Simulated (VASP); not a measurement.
Wanted: the native input for a VASP 6.6.1 run.

- Task: single point
- Functional: revPBE
- Dispersion: D3(BJ)
- Potentials or basis: VASP PAW PBE potentials, release 64 (Y_sv)
- Cutoff: 400 eV
- k mesh: 12 × 12 × 1
- Occupations: methfessel-paxton, width 0.1 eV
- Spin: no spin polarisation
- Dipole correction: yes
- Further INCAR settings: ALGO = Normal; EDIFF = 1e-06; NBANDS = 24; NELMDL = -8

The structure of Y lies in POSCAR:

```
Y
1.0
    3.5650564112      0.0000000000      0.0000000000
   -1.7825282056      3.0874294180      0.0000000000
    0.0000000000      0.0000000000     23.9056648651
Y
3
Direct
    0.6666666667      0.3333333333      0.2928176246
    0.3333333333      0.6666666667      0.4096179492
    0.6666666667      0.3333333333      0.5285175777
```

The input as run:

INCAR

```
PREC = Accurate ; ENCUT = 400
EDIFF = 1E-6 ; ISMEAR = 1
SIGMA = 0.1 ; LREAL = False
LASPH = True ; NELM = 120
ALGO = Normal ; ISIF = 2
LWAVE = False ; LCHARG = True
LDIPOL = True ; IDIPOL = 3
DIPOL = 0.5 0.5 0.410 ; GGA = RE
IVDW = 12 ; LELF = True
LVHAR = True ; LVACPOTAV = True
NBANDS = 24 ; GGA_COMPAT = False
NELMDL = -8
```

KPOINTS

```
Automatic mesh
0
Gamma
  12 12 1
```

Potentials or basis: VASP PAW PBE potentials, release 64 (Y_sv).

Run with:

```console
$ cat potpaw_PBE.64/Y_sv/POTCAR > POTCAR
$ mpirun -np 1 vasp_std > vasp.out
```

It gave:

```
Largest force              : 0.104 eV/Å
Band gap on the k mesh     : zero (an odd number of electrons rules out a gap without spin polarisation)
Dispersion energy per atom : -0.428 eV
```

Caveat: the PAW data sets were made with another functional, which shifts forces and pressure a little.

Wall time 2.4 min on 1 thread of Intel(R) Xeon(R) Processor (Emerald Rapids), on a shared host, peak memory 0.31 GiB.
